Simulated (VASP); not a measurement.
Input of a VASP 6.6.1 run:

Contents of INCAR:

```
SYSTEM = W5N
PREC = Accurate
ENCUT = 520
EDIFF = 1E-7
ISMEAR = 0
SIGMA = 0.1
LREAL = .FALSE.
LASPH = .TRUE.
NELM = 80
ALGO = Normal
ISIF = 2
LWAVE = .FALSE.
LCHARG = .FALSE.
LDIPOL = .TRUE.
IDIPOL = 3
DIPOL = 0.5 0.5 0.494
GGA = PS
IBRION = 2
NSW = 90
EDIFFG = -0.03
```

KPOINTS

```
Automatic mesh
0
G
  9 9 1
  0 0 0
```

Contents of POSCAR:

```
W5N
1.0
    3.1543602768      0.0000000000      0.0000000000
    0.0000000000      3.1543602768      0.0000000000
    0.0000000000      0.0000000000     25.3087205537
W N
5 1
Selective dynamics
Direct
    0.5000000000      0.5000000000      0.3358526158  F F F
    0.0000000000      0.0000000000      0.3981702717  F F F
    0.5000000000      0.5000000000      0.4591284181  T T T
    0.0000000000      0.0000000000      0.5233039978  T T T
    0.5000000000      0.5000000000      0.5784891153  T T T
    0.5000000000      0.5000000000      0.6709473649  T T T
```

Potentials or basis: VASP PAW PBE potentials, release 64 (W_sv, N).

Command:

```bash
$ cat potpaw_PBE.64/W_sv/POTCAR potpaw_PBE.64/N/POTCAR > POTCAR
$ mpirun -np 1 vasp_std > vasp.out
```

Estimate the band gap on the k mesh.

zero (an odd number of electrons rules out a gap without spin polarisation).

What does it give for the energy gained by relaxing?

484.0 meV/atom.

Step by step:
```csv
step,energy change (eV),largest force on free atoms (eV/Å),pressure (GPa)
1,0.0000,6.5503,-4.87
2,-2.7573,2.6247,-5.13
3,-2.7997,2.0954,-3.69
4,-2.8311,0.9973,-4.49
5,-2.8336,0.9718,-4.32
6,-2.8773,1.3870,-3.80
7,-2.8774,1.3415,-3.82
8,-2.9010,0.2021,-4.10
9,-2.9013,0.1244,-4.14
10,-2.9018,0.0933,-4.13
11,-2.9023,0.0684,-4.10
12,-2.9023,0.0706,-4.10
13,-2.9025,0.0595,-4.10
14,-2.9025,0.1112,-4.11
15,-2.9026,0.1071,-4.10
16,-2.9028,0.0954,-4.08
17,-2.9032,0.0717,-4.02
18,-2.9036,0.0564,-3.92
19,-2.9036,0.0733,-3.87
20,-2.9038,0.0379,-3.85
21,-2.9038,0.0385,-3.84
22,-2.9038,0.0424,-3.80
23,-2.9038,0.0114,-3.82
```

Caveat: the PAW data sets were made with another functional, which shifts forces and pressure a little; spin-orbit coupling is left out, which moves the levels of the heavy elements.

Time and hardware: the PBEsol relaxation behind this (6 atoms in its input) took 1.7 h of wall time on one MPI rank of Intel Xeon 8259CL. The host was shared, so the time is rough.
